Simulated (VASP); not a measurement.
# Sn5O12 (a cell with a defect) in VASP: further runs

The runs below take Sn5O12 (a cell with a defect) through relaxation of the atoms, single point, with PBEsol.

Everything below comes from runs of VASP 6.6.1. Logs are shortened: lines on timing, memory, paths and dates and some standing lists are left out, and cuts for length are marked.

**1. The cell of the first run**

The cell holds a defect, 17 atoms: a = 5.673 Å, b = 5.857 Å, c = 8.970 Å, α = 81.19°, β = 71.57°, γ = 61.03°.

**2. Relaxation of the atoms, PBEsol (atoms taken out)**

INCAR reads:

```
  ALGO = Normal
  EDIFF = 1E-6
  EDIFFG = -0.02
  ENCUT = 520
  GGA = PS
  IBRION = 2
  ISIF = 2
  ISMEAR = 0
  KPAR = 4
  LASPH = T
  LCHARG = F
  LREAL = Auto
  LWAVE = F
  NELECT = 146.0
  NELM = 60
  NSW = 70
  PREC = Accurate
  SIGMA = 0.05
```

KPOINTS reads:

```
k-points
0
Gamma
  6 6 6
```

POSCAR reads:

```
Sn5O12
1.0
   -4.0115334437     -4.0115334437      0.0000000000
   -2.0057667219     -2.0057667219      5.1240738106
   -8.0230668874      4.0115334437      0.0000000000
Sn O
5 12
Direct
    0.7500000000      0.5000000000      0.5000000000
    0.4166666667      0.5000000000      0.1666666667
    0.6666666667      0.0000000000      0.6666666667
    0.3333333333      0.0000000000      0.3333333333
    1.0000000000      0.0000000000      0.0000000000
    0.8695866651      0.5941600030      0.6666666667
    0.5362533318      0.5941600030      0.3333333333
    0.2029199985      0.5941600030      1.0000000000
    0.8804133349      0.9058399970      0.8333333333
    0.5470800015      0.9058399970      0.5000000000
    0.2137466682      0.9058399970      0.1666666667
    0.4637466682      0.4058399970      0.6666666667
    0.1304133349      0.4058399970      0.3333333333
    0.7970800015      0.4058399970      0.0000000000
    0.2862533318      0.0941600030      0.8333333333
    0.9529199985      0.0941600030      0.5000000000
    0.6195866651      0.0941600030      0.1666666667
```

Potentials or basis: VASP PAW PBE potentials, release 64 (Sn_d, O).

Command:

```bash
$ cat potpaw_PBE.64/Sn_d/POTCAR potpaw_PBE.64/O/POTCAR > POTCAR
$ mpirun -np 4 vasp_std > vasp.out
```

OUTCAR:

```text
EDIFF = 1E-6
   EDIFFG = -0.02
   ENCUT = 520
   GGA = PS
   IBRION = 2
   ISIF = 2
   ISMEAR = 0
   LASPH = T
   LREAL = Auto
   NELECT = 146.0
   NELM = 60
   NSW = 70
   PREC = Accurate

 ion  position               nearest neighbor table
   1  0.750  0.500  0.500-  12 2.06   6 2.06  13 2.06   7 2.06  10 2.08  16 2.08   4 3.25   3 3.25
                             4 3.25   3 3.25
   2  0.417  0.500  0.167-   7 2.06  13 2.06  14 2.06   8 2.06  11 2.08  17 2.08   4 3.25   5 3.25
                             4 3.25   5 3.25
   3  0.667  0.000  0.667-   9 2.06  15 2.06  16 2.06  10 2.06   6 2.08  12 2.08   1 3.25   1 3.25
[... 5 lines left out ...]
   6  0.870  0.594  0.667-   1 2.06   3 2.08
   7  0.536  0.594  0.333-   2 2.06   1 2.06   4 2.08
   8  0.203  0.594  0.000-   2 2.06   5 2.08
   9  0.880  0.906  0.833-   3 2.06   5 2.06
  10  0.547  0.906  0.500-   4 2.06   3 2.06   1 2.08
  11  0.214  0.906  0.167-   4 2.06   5 2.06   2 2.08
  12  0.464  0.406  0.667-   1 2.06   3 2.08
  13  0.130  0.406  0.333-   2 2.06   1 2.06   4 2.08
  14  0.797  0.406  0.000-   2 2.06   5 2.08
  15  0.286  0.094  0.833-   3 2.06   5 2.06
  16  0.953  0.094  0.500-   4 2.06   3 2.06   1 2.08
  17  0.620  0.094  0.167-   4 2.06   5 2.06   2 2.08

  LATTYP: Found a face centered orthorhombic cell.
 ALAT       =     5.6731650020
 B/A-ratio  =     1.8064250939
 C/A-ratio  =     3.0000000000

  Lattice vectors:

 A1 = (  -6.0173001656,   6.0173001655,   5.1240738106)
 A2 = (  -8.0230668874,   4.0115334437,   0.0000000000)
 A3 = (  -2.0057667219,  -2.0057667219,   5.1240738106)

Analysis of symmetry for initial positions (statically):
=====================================================================
 Subroutine PRICEL returns:
 Original cell was already a primitive cell.

 Routine SETGRP: Setting up the symmetry group for a
 face centered orthorhombic supercell.

 Subroutine GETGRP returns: Found  4 space group operations
 (whereof  2 operations were pure point group operations)
 out of a pool of  8 trial point group operations.

The static configuration has the point symmetry C_2 .
 The point group associated with its full space group is D_2 .

Analysis of symmetry for dynamics (positions and initial velocities):
=====================================================================
 Subroutine PRICEL returns:
 Original cell was already a primitive cell.

 Routine SETGRP: Setting up the symmetry group for a
 face centered orthorhombic supercell.

[... 157 lines left out ...]
  Fermi-wavevector in a.u.,A,eV,Ry     =   1.373219  2.595009 25.656939  1.885732
  Thomas-Fermi vector in A             =   2.498756
   LORBIT       =      0    0 simple, 1 ext, 2 COOP (PROOUT), +10 PAW based schemes
   GGA     = PS    functional components
   LHFCALC =     F    Hartree Fock is set to
   AEXX    =    0.0000 exact exchange contribution
   IVDW    =     0    specifies the selected vdW correction
   LEPSILON=     F    determine dielectric tensor
   LRPA    =     F    only Hartree local field effects (RPA)
 conjugate gradient relaxation of ions
 non-spin polarized calculation
 Gauss-broadening in eV      SIGMA  =   0.05
  energy-cutoff  :      520.00
  volume of cell :      247.38
 maximum number of plane-waves:      6711
   NGX = 21   NGY = 21   NGZ = 33

--------------------------------------- Ionic step        1  -------------------------------------------

 number of electron     145.9999993 magnetization

 Free energy of the ion-electron system (eV)
  ---------------------------------------------------
  ext. energy  EPLUGINS =         0.00000000
  ---------------------------------------------------
  free energy    TOTEN  =       -87.47295982 eV

  energy without entropy =      -87.47270087  energy(sigma->0) =      -87.47283034

------------------------ aborting loop because EDIFF is reached ----------------------------------------

  FORCE on cell =-STRESS in cart. coord.  units (eV):
  Direction    XX          YY          ZZ          XY          YZ          ZX
  --------------------------------------------------------------------------------------
  -------------------------------------------------------------------------------------
  Total       39.7939219     39.7939219     42.9631639      1.5583762     -0.0000000     -0.0000000
  in kB      257.7328994    257.7328994    278.2590974     10.0931200     -0.0000000     -0.0000000
  external PRESSURE =     264.5749654 kB  Pullay stress =       0.0000000 kB
[... 134 lines left out ...]
  FREE ENERGIE OF THE ION-ELECTRON SYSTEM (eV)
  ---------------------------------------------------
  free  energy   TOTEN  =       -89.0514214848 eV

  energy  without entropy=      -89.0514214848  energy(sigma->0) =      -89.05142148

[... ionic steps 4 to 19 ...]

--------------------------------------- Ionic step       20  -------------------------------------------

 number of electron     145.9999999 magnetization

------------------------ aborting loop because EDIFF is reached ----------------------------------------
[... 97 lines left out ...]
--------------------------------------- Ionic step       22  -------------------------------------------

 number of electron     145.9999998 magnetization

 Free energy of the ion-electron system (eV)
  ---------------------------------------------------
  ext. energy  EPLUGINS =         0.00000000
  ---------------------------------------------------
  free energy    TOTEN  =       -89.54384163 eV

  energy without entropy =      -89.54384163  energy(sigma->0) =      -89.54384163

 E-fermi :   3.9062     XC(G=0): -10.2692

 val. band max:        3.6030921393   @ k =   0.0000   0.0000   0.5000
 cond. band min:       4.8677105943   @ k =   0.0000   0.0000   0.0000
 fundamental gap:      1.2646184550
 Fermi energy:         3.9062275680

 k-point     1 :       0.0000    0.0000    0.0000
  band No.  band energies     occupation
      1     -18.2280      2.00000
      2     -18.1896      2.00000
      3     -17.8804      2.00000
      4     -17.8649      2.00000
      5     -17.7071      2.00000
      6     -17.6998      2.00000
[... 2101 lines left out ...]
     84      11.5409      0.00000
     85      11.6436      0.00000

 [... further k-points ...]

 [bands above 85 left out]

------------------------ aborting loop because EDIFF is reached ----------------------------------------

  FORCE on cell =-STRESS in cart. coord.  units (eV):
  Direction    XX          YY          ZZ          XY          YZ          ZX
  --------------------------------------------------------------------------------------
  -------------------------------------------------------------------------------------
  Total       45.5753456     45.5753456     35.6085477     -0.1782532     -0.0000000     -0.0000000
  in kB      295.1773893    295.1773893    230.6255282     -1.1544909     -0.0000000     -0.0000000
  external PRESSURE =     273.6601022 kB  Pullay stress =       0.0000000 kB
[... 32 lines left out ...]
  FREE ENERGIE OF THE ION-ELECTRON SYSTEM (eV)
  ---------------------------------------------------
  free  energy   TOTEN  =       -89.5438416308 eV

  energy  without entropy=      -89.5438416308  energy(sigma->0) =      -89.54384163

 reached required accuracy - stopping structural energy minimisation
```

OSZICAR:

```text
N       E                     dE             d eps       ncg     rms          rms(c)
DAV:   1     0.247284670143E+04    0.24728E+04   -0.65506E+04  9255   0.243E+03
DAV:   2     0.460076665216E+03   -0.20128E+04   -0.19182E+04  8620   0.796E+02
[... 225 lines left out ...]
DAV:   1    -0.895434285453E+02    0.25405E-03   -0.16947E-01  8004   0.157E+00    0.689E-02
DAV:   2    -0.895438632193E+02   -0.43467E-03   -0.46928E-03  9344   0.306E-01    0.337E-02
DAV:   3    -0.895438534241E+02    0.97953E-05   -0.13455E-04 10769   0.516E-02    0.244E-02
DAV:   4    -0.895438417383E+02    0.11686E-04   -0.23124E-05  8040   0.259E-02    0.805E-03
DAV:   5    -0.895438414278E+02    0.31044E-06   -0.10823E-05  9344   0.163E-02    0.288E-03
DAV:   6    -0.895438416308E+02   -0.20294E-06   -0.17724E-06  5602   0.618E-03
  22 F= -.89543842E+02 E0= -.89543842E+02  d E =-.158829E-03
```

It took 69 min on 4 MPI ranks of Intel Xeon Platinum 8488C (Sapphire Rapids), shared host; peak memory 0.8 GiB.

What came out:

```yaml
Free_energy: -89.5438 eV
Energy_gained_by_relaxing: 121.8 meV/atom
Ionic_steps: 22
Largest_force_after_relaxing: 0.017 eV/Å
```

Forces in eV/Å, atoms in the order of the input:
```
Sn  -0.012  0.012  0.000
Sn   0.012 -0.012  0.000
Sn   0.005 -0.005  0.000
Sn   0.000  0.000  0.000
Sn  -0.005  0.005  0.000
O    0.001 -0.009  0.000
O    0.000  0.000 -0.004
O   -0.001  0.009  0.000
O    0.000  0.000  0.010
O   -0.004 -0.007 -0.001
O    0.004  0.007 -0.001
O    0.009 -0.001  0.000
O    0.000  0.000  0.004
O   -0.009  0.001  0.000
O    0.000  0.000 -0.010
O    0.007  0.004  0.001
O   -0.007 -0.004  0.001
```

The path:
```
step  energy change (eV)  largest force (eV/Å)  pressure (GPa)
   1              0.0000                4.8139           26.46
   2             -0.3091                5.3893           31.86
   3             -1.5785                0.8453           27.41
   4             -1.7715                0.6133           27.31
   5             -1.7869                0.7166           27.36
   6             -1.8615                0.4879           27.60
   7             -1.8783                0.4509           27.83
   8             -1.9391                0.3549           27.82
   9             -1.9664                0.4688           27.81
  10             -2.0176                0.2229           27.91
  11             -2.0282                0.3682           28.00
  12             -2.0505                0.3488           27.67
  13             -2.0506                0.3757           27.64
  14             -2.0655                0.1250           27.51
  15             -2.0659                0.1058           27.53
  16             -2.0682                0.0620           27.44
  17             -2.0689                0.0927           27.34
  18             -2.0698                0.0680           27.25
  19             -2.0699                0.0607           27.27
  20             -2.0707                0.0260           27.35
  21             -2.0707                0.0234           27.34
  22             -2.0709                0.0169           27.37
```

Final structure:
```
Sn O
1.0
    -4.01153   -4.01153    0.00000
    -2.00577   -2.00577    5.12407
    -8.02307    4.01153    0.00000
Sn O
5 12
Direct
  0.74489 0.50000 0.51022
  0.42178 0.50000 0.15645
  0.66119 0.00000 0.67762
  0.33333 0.00000 0.33333
  0.00548 0.00000 0.98904
  0.88516 0.60480 0.64950
  0.53857 0.58953 0.33333
  0.17670 0.60480 0.01716
  0.83077 0.00513 0.83333
  0.54216 0.91670 0.49430
  0.20781 0.91670 0.17237
  0.46533 0.39520 0.64950
  0.12810 0.41047 0.33333
  0.80614 0.39520 0.01716
  0.33590 0.99487 0.83333
  0.96354 0.08330 0.49430
  0.61982 0.08330 0.17237
```

Caveat: the cell carries a net charge on a neutralising background, which shifts energy and pressure; the cell differs from its parent crystal (atoms taken out); the cell is charged against a uniform background, so pressure and absolute levels hang on convention; the PAW data sets were made with another functional, which shifts forces and pressure a little; spin-orbit coupling is left out, which moves the levels of the heavy elements.

**3. Single point, PBEsol (atoms taken out, then relaxed in part)**

INCAR reads:

```
SYSTEM = Sn5O12
PREC     = Accurate       ! precision mode
ENCUT    = 520            ! plane-wave cutoff, eV
EDIFF    = 1E-6           ! SCF threshold, eV
ISMEAR   = 0              ! smearing method
SIGMA    = 0.05           ! smearing width, eV
LREAL    = Auto         
LASPH    = .True.         ! aspherical terms in the spheres
NELM     = 80             ! most SCF steps
ALGO     = Normal         ! electronic algorithm
ISIF     = 2              ! what is computed and relaxed
LWAVE    = .False.        ! write WAVECAR
LCHARG   = .True.         ! write CHGCAR
GGA      = PS             ! functional
LELF     = .True.         ! ELF
LVHAR    = .True.       
NELECT   = 146.0        
NBANDS   = 85             ! bands
```

KPOINTS reads:

```
regular mesh
0
Gamma
  6 6 6
  0 0 0
```

POSCAR reads:

```
Sn5O12
1.0
   -4.0115334437     -4.0115334437      0.0000000000
   -2.0057667219     -2.0057667219      5.1240738106
   -8.0230668874      4.0115334437      0.0000000000
Sn O
5 12
Direct
    0.7449719587      0.5000000000      0.5100560825
    0.4216947079      0.5000000000      0.1566105841
    0.6612075733      0.0000000000      0.6775848534
    0.3333333333      0.0000000000      0.3333333333
    1.0054590934      0.0000000000     -0.0109181867
    0.8844799847      0.6055440675      0.6490845165
    0.5383827454      0.5899011758      0.3333333333
    0.1766426144      0.6055440675      1.0175821501
    0.8307046881      1.0052572905      0.8333333333
    0.5416140608      0.9164493143      0.4944212466
    0.2086032916      0.9164493143      0.1722454201
    0.4664354987      0.3944559325      0.6490845165
    0.1282839212      0.4100988242      0.3333333333
    0.8057752355      0.3944559325      0.0175821501
    0.3359619786     -0.0052572905      0.8333333333
    0.9639646926      0.0835506857      0.4944212466
    0.6191512883      0.0835506857      0.1722454201
```

Potentials or basis: VASP PAW PBE potentials, release 64 (Sn_d, O).

Command:

```bash
$ cat potpaw_PBE.64/Sn_d/POTCAR potpaw_PBE.64/O/POTCAR > POTCAR
$ mpirun -np 1 vasp_std > vasp.out
```

Wall time 36 min (1 thread of Oxide Virtual Turin-like, shared host); peak memory 0.71 GiB.

Results (log left out):

* Free energy: -89.5425 eV
* Largest force: 0.084 eV/Å

Forces in eV/Å, atoms in the order of the input:
```
Sn   0.018 -0.018  0.000
Sn  -0.018  0.018  0.000
Sn   0.007 -0.007  0.000
Sn   0.000  0.000  0.000
Sn  -0.007  0.007  0.000
O   -0.069 -0.024 -0.043
O    0.000  0.000 -0.045
O    0.069  0.024 -0.043
O    0.000  0.000  0.004
O   -0.028 -0.022  0.020
O    0.028  0.022  0.020
O    0.024  0.069  0.043
O    0.000  0.000  0.045
O   -0.024 -0.069  0.043
O    0.000  0.000 -0.004
O    0.022  0.028 -0.020
O   -0.022 -0.028 -0.020
```

Levels at points of the mesh, in eV from the Fermi level:
```csv
k point,band 70,band 71,band 72,band 73,band 74,band 75,band 76,band 77
"(0.00, 0.00, 0.00)",-0.79,-0.75,-0.65,-0.26,1.04,4.20,4.22,4.91
"(0.50, 0.00, 0.00)",-0.95,-0.87,-0.74,-0.61,3.41,3.58,4.59,4.71
"(0.00, 0.50, 0.00)",-0.76,-0.58,-0.41,-0.25,3.15,3.16,4.70,4.84
"(0.00, 0.00, 0.50)",-0.75,-0.74,-0.53,-0.23,1.90,2.88,4.37,5.21
"(0.00, 0.50, 0.50)",-0.73,-0.72,-0.37,-0.24,3.19,3.63,3.83,4.69
```

Caveat: the cell carries a net charge on a neutralising background, which shifts energy and pressure; the cell differs from its parent crystal (atoms taken out, then relaxed in part); the cell is charged against a uniform background, so pressure and absolute levels hang on convention; the PAW data sets were made with another functional, which shifts forces and pressure a little; spin-orbit coupling is left out, which moves the levels of the heavy elements.
